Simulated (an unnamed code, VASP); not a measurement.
**MgPtS3: VASP beside the unnamed code**

```
CELL_PARAMETERS angstrom
4.55308 0.00000 0.00000
0.00000 4.55308 0.00000
0.00000 0.00000 5.25915
ATOMIC_POSITIONS crystal
Mg 0.50000 0.50000 0.44012
Pt 0.00000 0.00000 0.78820
S 0.00000 0.50000 0.64012
S 0.50000 0.00000 0.64012
S 0.00000 0.00000 0.22770
```

Change from the starting cell: species swapped into the LaWN3 type (P4mm, No. 99).

Alike in both runs: functional PBE; k mesh 3 × 3 × 3; occupations gaussian, width 0.15 eV; no spin polarisation.

The unnamed code relaxed the structure, and its values are those at the end. VASP's run is a single point on that final structure, the one shown.

|  | VASP | unnamed code |
| --- | --- | --- |
| version | VASP 6.6.1 | unnamed code |
| potentials or method | VASP PAW PBE potentials, release 64 (Mg, Pt, S), cutoff 600 eV | scalar-relativistic, plane waves, PAW |
| valence electrons in the cell | 30 | 46 |

The unnamed code gave:

- gap on the k mesh at the Fermi level (eV): none
- pressure (GPa): 0.5
- rms of the force components (eV/Å): 0.017

Question: Which values does VASP return?

Answer: gap on the k mesh at the Fermi level (eV): none; pressure (GPa): 0.3; rms of the force components (eV/Å): 0.022.

A gap of «none» marks a metal or a gap that the smearing closes. The functional is the same, so the differences come from potentials, cutoffs and numerics. VASP's potentials hold 30 valence electrons a cell and the unnamed code's 46, so a difference there can come from the potentials and not from the codes.

The k mesh is coarse, so the values compare programs but aren't converged. Neither program's run includes spin-orbit coupling.

How long it took:

|  | VASP | unnamed code |
| --- | --- | --- |
| wall time | not given | 15 s |
| run on | 1 core | 1 thread |
| processor | AMD EPYC 9R45 (Zen 5) | Intel Xeon Platinum 8175M (Skylake/Cascade Lake) |
| launch command | `mpirun -np 1 vasp_std > vasp.out` | `dft run input.yaml --threads 1 --pin off --max-ram 2560MiB --backend cpu --events-out ev --progress --plain --runs-dir out` |

Each run was timed once on a shared host, so it is rough. The unnamed code's time covers its whole relaxation, of 6 steps. The unnamed code was a development build.
